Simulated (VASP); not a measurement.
Crystal: Be3ZnSe4.

```
CELL_PARAMETERS angstrom
5.38381 0.00000 0.00000
0.00000 5.38381 0.00000
0.00000 0.00000 5.38381
ATOMIC_POSITIONS crystal
Be 0.00000 0.00000 0.50000
Be 0.00000 0.50000 0.00000
Be 0.50000 0.00000 0.00000
Zn 0.50000 0.50000 0.50000
Se 0.75633 0.75633 0.24367
Se 0.75633 0.24367 0.75633
Se 0.24367 0.75633 0.75633
Se 0.24367 0.24367 0.24367
```

The cell was generated, and may not be a known phase.

```yaml
Program: VASP 6.6.1
Task: relaxation of cell and atoms
Functional: PBE
Potentials_or_basis: VASP PAW PBE potentials, release 64 (Be, Zn, Se)
Cutoff: 600 eV
k_mesh: 2 × 2 × 2
Occupations: gaussian, width 0.15 eV
Spin: no spin polarisation
```

At the start: pressure -1.4 GPa; volume 19.51 Å³/atom.

**Question.** How do energy, volume and symmetry change on relaxing?

**Answer.** Over 4 steps the energy falls by 14.9 meV/atom and the volume is 19.01 Å³/atom (-2.6 %); space group P-43m (No. 215, to 0.1 Å) before and after.

Step by step:
| step | energy change (eV) | largest force (eV/Å) | pressure (GPa) | volume (Å³) |
| --- | --- | --- | --- | --- |
| 1 | 0.0000 | 0.8146 | -1.41 | 156.05 |
| 2 | -0.1064 | 0.3055 | -0.05 | 152.19 |
| 3 | -0.1166 | 0.0837 | 0.60 | 150.59 |
| 4 | -0.1195 | 0.0200 | -0.13 | 152.07 |

Final structure:
```cif
data_structure
_symmetry_space_group_name_H-M 'P 1'
_symmetry_Int_Tables_number 1
_cell_length_a 5.3376
_cell_length_b 5.3376
_cell_length_c 5.3376
_cell_angle_alpha 90.000
_cell_angle_beta 90.000
_cell_angle_gamma 90.000
_cell_volume 152.07
loop_
_atom_site_label
_atom_site_type_symbol
_atom_site_fract_x
_atom_site_fract_y
_atom_site_fract_z
_atom_site_occupancy
Be1 Be 0.00000 0.00000 0.50000 1
Be2 Be 0.00000 0.50000 0.00000 1
Be3 Be 0.50000 0.00000 0.00000 1
Zn1 Zn 0.50000 0.50000 0.50000 1
Se1 Se 0.76304 0.76304 0.23696 1
Se2 Se 0.76304 0.23696 0.76304 1
Se3 Se 0.23696 0.76304 0.76304 1
Se4 Se 0.23696 0.23696 0.23696 1
```

Caveat: the k points lie up to 0.59 Å⁻¹ apart in the final cell.

Timing: the PBE cell relaxation behind this (8 atoms in its input) took 2 min (wall time) on one MPI rank of Intel Xeon (Emerald Rapids). The command was `mpirun -np 1 vasp_std > vasp.out`. The host was shared with other jobs, which can slow a run.
